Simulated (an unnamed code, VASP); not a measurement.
**One calculation of HfH3F, two programs**

INCAR

```
SYSTEM = HfH3F
PREC = Accurate
ENCUT = 600
EDIFF = 1E-7
ISMEAR = 0
SIGMA = 0.15
LREAL = .FALSE.
LASPH = .TRUE.
NELM = 120
ALGO = Normal
ISIF = 3
LWAVE = .FALSE.
LCHARG = .FALSE.
GGA = PE
IBRION = 2
NSW = 36
EDIFFG = -0.08
GGA_COMPAT = .FALSE.
NELMIN = 4
```

KPOINTS

```
regular mesh
0
G
  3 3 3
  0 0 0
```

File POSCAR:

```
HfH3F
1.0
    3.5479818700      0.0000000000      0.0000000000
    0.0000000000      3.5479818700      0.0000000000
    0.0000000000      0.0000000000      3.5479818700
Hf H F
1 3 1
Direct
    0.0000000000      0.0000000000      0.0000000000
    0.5000000000      0.0000000000      0.0000000000
    0.0000000000      0.5000000000      0.0000000000
    0.0000000000      0.0000000000      0.5000000000
    0.5000000000      0.5000000000      0.5000000000
```

Input for the unnamed code:

```yaml
crystal:
  lattice:
    - [3.54798187, 0.0, 0.0]
    - [0.0, 3.54798187, 0.0]
    - [0.0, 0.0, 3.54798187]
  atoms:
    - { symbol: Hf, position: [0.0, 0.0, 0.0] }
    - { symbol: H, position: [0.5, 0.0, 0.0] }
    - { symbol: H, position: [0.0, 0.5, 0.0] }
    - { symbol: H, position: [0.0, 0.0, 0.5] }
    - { symbol: F, position: [0.5, 0.5, 0.5] }
basis:
  ecutwfc: 420
kpoints:
  mp_grid: { grid: [3, 3, 3] }
hamiltonian:
  xc: pbe
scf:
  occupations: { method: gaussian, width: 0.15 }
  lower_state_search: "off"
output:
  forces: true
  stress: true
  eigenvalues: true
relax:
  adjacent_minimum: "off"
  f_tol: 0.08
  max_steps: 16
  cell: { stress_tol: 0.8 }
```

Change from the starting cell: species swapped into the BaTiO3 type (Pm-3m, No. 221).

Alike in both runs: task relaxation of cell and atoms; functional PBE; k mesh 3 × 3 × 3; occupations gaussian, width 0.15 eV; no spin polarisation.

|  | VASP | unnamed code |
| --- | --- | --- |
| version | VASP 6.6.1 | unnamed code |
| potentials or method | VASP PAW PBE potentials, release 64 (Hf_pv, H, F), cutoff 600 eV | scalar-relativistic, plane waves, PAW |
| valence electrons in the cell | 20 | 36 |

VASP gave:

```
gap on the k mesh at the Fermi level, each at its own relaxed structure (eV) : 2.91
relaxed volume (Å³/atom)                                                     : 10.38
relaxed cell length with the largest relative difference (Å)                 : 3.730
```

Task: Estimate the unnamed code's values.

Result: gap on the k mesh at the Fermi level, each at its own relaxed structure (eV): 2.91; relaxed volume (Å³/atom): 10.41; relaxed cell length with the largest relative difference (Å): 3.733.

VASP's potentials hold 20 valence electrons a cell and the unnamed code's 36, so a difference there can come from the potentials and not from the codes.

The k mesh is coarse, so the values compare programs but aren't converged. Spin-orbit coupling is off throughout. Noted on VASP's run: the volume moved by over 15 %.

Run times:

|  | unnamed code | VASP |
| --- | --- | --- |
| wall time | 3.9 s | not given |
| run on | 1 thread | 1 core |
| processor | AMD EPYC 7R43 (Zen 3) | AMD EPYC 9R45 (Zen 5) |
| launch command | `dft run input.yaml --threads 1 --pin off --max-ram 2560MiB --backend cpu --events-out ev --progress --plain --runs-dir out` | `mpirun -np 1 vasp_std > vasp.out` |

Each time is that of a single run on a host shared with other jobs, which can slow it. The unnamed code's time covers its whole relaxation, of 5 steps. The unnamed code was a development build.
